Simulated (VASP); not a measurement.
## MoS2: single point with PBEsol+D4

MoS2, a slab with vacuum:

```
CELL_PARAMETERS angstrom
3.12517 0.00000 0.00000
-1.56259 2.70648 0.00000
0.00000 0.00000 25.15673
ATOMIC_POSITIONS crystal
S 0.66667 0.33333 0.58083
S 0.66667 0.33333 0.70589
Mo 0.00000 0.00000 0.64375
```

| Quantity | Value |
| --- | --- |
| Program | VASP 6.6.1 |
| Task | single point |
| Functional | PBEsol |
| Dispersion | D4 |
| Potentials or basis | VASP PAW PBE potentials, release 64 (S, Mo_sv) |
| Cutoff | 400 eV |
| k mesh | 12 × 12 × 1 |
| Occupations | gaussian, width 0.04 eV |
| Spin | no spin polarisation |

```yaml
Largest_force: 0.380 eV/Å
Band_gap_on_the_k_mesh: 1.89 eV
Dispersion_energy_per_atom: -0.171 eV
```

Forces on the atoms (eV/Å):
```
S    0.000  0.000  0.380
S    0.000  0.000 -0.070
Mo   0.000  0.000 -0.310
```

Levels at points of the mesh, in eV from the valence-band top:
```
           k point  band 9  band 10  band 11  band 12  band 13  band 14  band 15  band 16  band 17  band 18
(0.00, 0.00, 0.00)   -2.55    -1.96    -1.39    -1.39    -0.19     2.91     2.91     3.16     3.16     5.48
(0.50, 0.00, 0.00)   -4.19    -3.16    -2.02    -0.83    -0.68     2.47     2.94     3.93     4.45     6.22
```

Wall time 90 s on 1 thread of Intel(R) Xeon(R) Platinum 8259CL CPU @ 2.50GHz (Skylake/Cascade Lake), with other jobs on the host, peak memory 0.26 GiB.

Caveat: the PAW data sets were made with another functional, which shifts forces and pressure a little.
